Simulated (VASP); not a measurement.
# Ga14SiN16 (a cell with a defect) in VASP: a series of runs, part 2 of 2

VASP 6.6.1. The steps go on from the part before.

### 3 Single point, PBE

Input file INCAR:

```
  PREC = Accurate
  ENCUT = 520
  EDIFF = 1E-6
  ISMEAR = -1
  SIGMA = 0.01
  LREAL = Auto
  LASPH = T
  NELM = 120
  ALGO = Normal
  ISIF = 2
  LWAVE = F
  LCHARG = T
  GGA = PE
  LELF = T
  LVHAR = T
  NBANDS = 154
  GGA_COMPAT = F
  ISYM = -1
```

Input file KPOINTS:

```
explicit points
4
Reciprocal
  0.25000000   0.25000000   0.25000000 2
  0.25000000   0.25000000   0.75000000 2
  0.25000000   0.75000000   0.25000000 2
  0.25000000   0.75000000   0.75000000 2
```

Input file POSCAR:

```
Ga14SiN16
1.0
    6.4372426918      0.0000000000      0.0000000000
   -3.2186213459      5.5748157015      0.0000000000
    0.0000000000      0.0000000000     10.4870679887
Si Ga N
1 14 16
Direct
    0.3293746769      0.1647883444      0.2537057590
    0.1747016484      0.3351872181      0.4979197401
    0.3456249256      0.1715268264      0.7445086446
    0.1685072958      0.3332036992      0.9981847396
    0.3371129651      0.6672458359      0.2512055066
    0.1662084037      0.8445017421      0.4955397581
    0.3329955208      0.6666793947      0.7493407904
    0.1682073675      0.8389656666      0.9992586363
    0.8289822631      0.1546544273      0.2522885620
    0.8395071136      0.1692185689      0.7457503811
    0.6647987449      0.3323139677      0.9969530469
    0.8260100878      0.6607831287      0.2542306647
    0.6490708798      0.8224068726      0.5066834349
    0.8389848507      0.6661592080      0.7466152261
    0.6660074348      0.8330016794      0.9973188574
    0.3160612994      0.1640966414      0.4170668562
    0.1769693962      0.3224490661      0.1904655767
    0.3339859246      0.1684227538      0.9372181843
    0.1740648211      0.3347118404      0.6866340089
    0.3243288249      0.6660310496      0.4376092514
    0.1787293165      0.8542715091      0.1920002859
    0.3308789057      0.6671016124      0.9399462844
    0.1724055035      0.8387910556      0.6859312189
    0.8482809165      0.1372668901      0.4354350290
    0.6423184790      0.3150732761      0.1931446029
    0.8356159410      0.1676100471      0.9408874010
    0.6777889000      0.3371196447      0.7003961434
    0.8344642093      0.6933645532      0.4356086605
    0.6639533551      0.8272277980      0.1855500465
    0.8358943301      0.6680303307      0.9413259644
    0.6671897303      0.8321155777      0.6926610490
```

Potentials or basis: VASP PAW PBE potentials, release 64 (Si, Ga_d, N).

Command:

```
> cat potpaw_PBE.64/Si/POTCAR potpaw_PBE.64/Ga_d/POTCAR potpaw_PBE.64/N/POTCAR > POTCAR
> mpirun -np 1 vasp_std > vasp.out
```

OUTCAR:

```text
PREC = Accurate
   ENCUT = 520
   EDIFF = 1E-6
   ISMEAR = -1
   LREAL = Auto
   LASPH = T
   NELM = 120
   ISIF = 2
   GGA = PE
   ISYM = -1

 ion  position               nearest neighbor table
   1  0.329  0.165  0.254-  16 1.72  21 1.85  17 1.85  25 1.86
   2  0.175  0.335  0.498-  16 1.94  24 1.95  20 1.95  19 1.98
   3  0.346  0.172  0.745-  27 1.91  23 1.95  19 1.96  18 2.02
   4  0.169  0.333  0.998-  18 1.95  26 1.95  22 1.96  17 2.02
   5  0.337  0.667  0.251-  29 1.95  20 1.96  21 2.03  17 2.03
   6  0.166  0.845  0.496-  28 1.96  16 1.96  20 1.97  23 2.00
   7  0.333  0.667  0.749-  31 1.96  19 1.96  23 1.97  22 2.00
   8  0.168  0.839  0.999-  18 1.95  30 1.95  22 1.97  21 2.02
   9  0.829  0.155  0.252-  24 1.93  29 1.95  25 2.03  17 2.05
  10  0.840  0.169  0.746-  27 1.90  31 1.96  19 1.97  26 2.05
  11  0.665  0.332  0.997-  18 1.95  30 1.96  26 1.96  25 2.06
  12  0.826  0.661  0.254-  28 1.91  29 1.97  25 2.03  21 2.07
  13  0.649  0.822  0.507-  28 1.91  24 1.93  20 1.95  31 1.95
  14  0.839  0.666  0.747-  27 1.90  23 1.97  31 1.97  30 2.04
  15  0.666  0.833  0.997-  30 1.96  26 1.96  22 1.96  29 1.97
[... 188 lines left out ...]
 k-point     1 :       0.2500    0.2500    0.2500
  band No.  band energies     occupation
      1     -11.1372      2.00000
      2     -10.6987      2.00000
      3     -10.5907      2.00000
      4     -10.5285      2.00000
      5     -10.4255      2.00000
      6     -10.4060      2.00000
[... 581 lines left out ...]
    144       9.8391      0.00000
    145       9.9256      0.00000
 [bands above 145 left out]

------------------------ aborting loop because EDIFF is reached ----------------------------------------

  FORCE on cell =-STRESS in cart. coord.  units (eV):
  Direction    XX          YY          ZZ          XY          YZ          ZX
  --------------------------------------------------------------------------------------
  -------------------------------------------------------------------------------------
  Total       -4.8283153     -6.1468711     -3.2019164      1.1249195      0.9255575      1.0384531
  in kB      -20.5552010    -26.1685830    -13.6312630      4.7890299      3.9403020      4.4209232
  external PRESSURE =     -20.1183490 kB  Pullay stress =       0.0000000 kB

 VOLUME and BASIS-vectors are now :
 -----------------------------------------------------------------------------
  energy-cutoff  :      520.00
  volume of cell :      376.34
      direct lattice vectors                 reciprocal lattice vectors
     6.437242692  0.000000000  0.000000000     0.155346015  0.089689064  0.000000000
    -3.218621346  5.574815702  0.000000000     0.000000000  0.179378127  0.000000000
     0.000000000  0.000000000 10.487067989     0.000000000  0.000000000  0.095355537

 POSITION                                       TOTAL-FORCE (eV/Angst)
 -----------------------------------------------------------------------------------
      1.58987      0.91866      2.66063         0.045803     -0.051614     -0.410605
      0.04576      1.86861      5.22172        -0.285421     -0.209885      0.103661
      1.67279      0.95623      7.80771         0.009551      0.093664      0.067060
      0.01227      1.85755     10.46803         0.034371     -0.058675      0.004876
      0.02247      3.71977      2.63441        -0.011300      0.058111      0.000281
     -1.64821      4.70794      5.19676         0.135611     -0.164042      0.227147
[... 23 lines left out ...]
      3.23072      3.72415      9.87175         0.017468      0.021669     -0.022629
      1.61660      4.63889      7.26398         0.004438     -0.016476     -0.051779
 -----------------------------------------------------------------------------------
    total drift:                               -0.005287     -0.008268     -0.010017

  FREE ENERGIE OF THE ION-ELECTRON SYSTEM (eV)
  ---------------------------------------------------
  free  energy   TOTEN  =      -189.6245852271 eV

  energy  without entropy=     -189.6237665774  energy(sigma->0) =     -189.62417590
```

Wall time 13 min (1 thread of AMD EPYC 7R43 (Zen 3), shared host); peak memory 0.48 GiB.

Results:

```
Free energy            : -189.6246 eV
Pressure               : -2.0 GPa
Largest force          : 0.416 eV/Å
Band gap on the k mesh : 0.10 eV
```

Forces on the atoms (eV/Å):
```
Si   0.046 -0.052 -0.411
Ga  -0.285 -0.210  0.104
Ga   0.010  0.094  0.067
Ga   0.034 -0.059  0.005
Ga  -0.011  0.058  0.000
Ga   0.136 -0.164  0.227
Ga  -0.032  0.033  0.068
Ga   0.057 -0.022  0.013
Ga  -0.074 -0.002  0.268
Ga  -0.131  0.065  0.086
Ga   0.062 -0.024 -0.025
Ga  -0.110  0.114 -0.133
Ga   0.052  0.307  0.039
Ga  -0.060 -0.055  0.044
Ga   0.068  0.008  0.076
N    0.161 -0.295 -0.007
N    0.231 -0.087  0.032
N    0.008 -0.045 -0.085
N    0.040 -0.020 -0.116
N   -0.080  0.028 -0.042
N   -0.164  0.076  0.069
N   -0.028 -0.005 -0.074
N   -0.015  0.017 -0.230
N   -0.024 -0.037 -0.109
N   -0.166  0.157  0.097
N    0.059 -0.025 -0.014
N   -0.045 -0.042  0.160
N    0.264  0.209  0.057
N   -0.025 -0.029 -0.090
N    0.017  0.022 -0.023
N    0.004 -0.016 -0.052
```
